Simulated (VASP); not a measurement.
Here is a VASP 6.6.1 calculation.

File INCAR:

```
SYSTEM = TaS2
  ALGO = Fast
  EDIFF = 1E-6
  ENCUT = 520
  ISIF = 2
  ISMEAR = 0
  ISPIN = 2
  LASPH = .TRUE.
  LCHARG = .FALSE.
  LDAU = .TRUE.
  LDAUJ = 0 0
  LDAUL = 2 -1
  LDAUPRINT = 1
  LDAUTYPE = 2
  LDAUU = 8 0
  LMAXMIX = 4
  LORBIT = 11
  LREAL = .FALSE.
  LWAVE = .FALSE.
  MAGMOM = 1 -1 0 0 0 0
  NBANDS = 36
  NELM = 150
  PREC = Accurate
  SIGMA = 0.05
```

KPOINTS

```
k-points
0
G
  7 7 2
  0 0 0
```

The input POSCAR:

```
TaS2
1.0
    3.3140005200      0.0000000000      0.0000000000
   -1.6570002600      2.8700086400      0.0000000000
    0.0000000000      0.0000000000     12.0969990500
Ta S
2 4
Direct
    0.0000000000      0.0000000000      0.2500000000
    0.0000000000      0.0000000000      0.7500000000
    0.3333333333      0.6666666667      0.1212000000
    0.6666666667      0.3333333333      0.6212000000
    0.3333333333      0.6666666667      0.3788000000
    0.6666666667      0.3333333333      0.8788000000
```

Potentials or basis: VASP PAW LDA potentials, release 64 (Ta_pv, S).

Command:

```sh
$ cat potpaw_LDA.64/Ta_pv/POTCAR potpaw_LDA.64/S/POTCAR > POTCAR
$ mpirun -np 1 vasp_std > vasp.out
```

**Question.** Estimate the pressure.

**Answer.** 5.8 GPa.

**Question.** Predict the largest force.

**Answer.** 0.718 eV/Å.

Stress tensor (GPa, compression positive):
```
5.93 0.00 0.00
0.00 5.93 0.00
0.00 0.00 5.67
```

Caveat: the cell stands under pressure.

The LDA+U single point behind this (6 atoms in its input) needed 2 min (wall time) on one MPI rank of AMD EPYC 9R45 (Zen 5). The host was shared, so the time is rough.
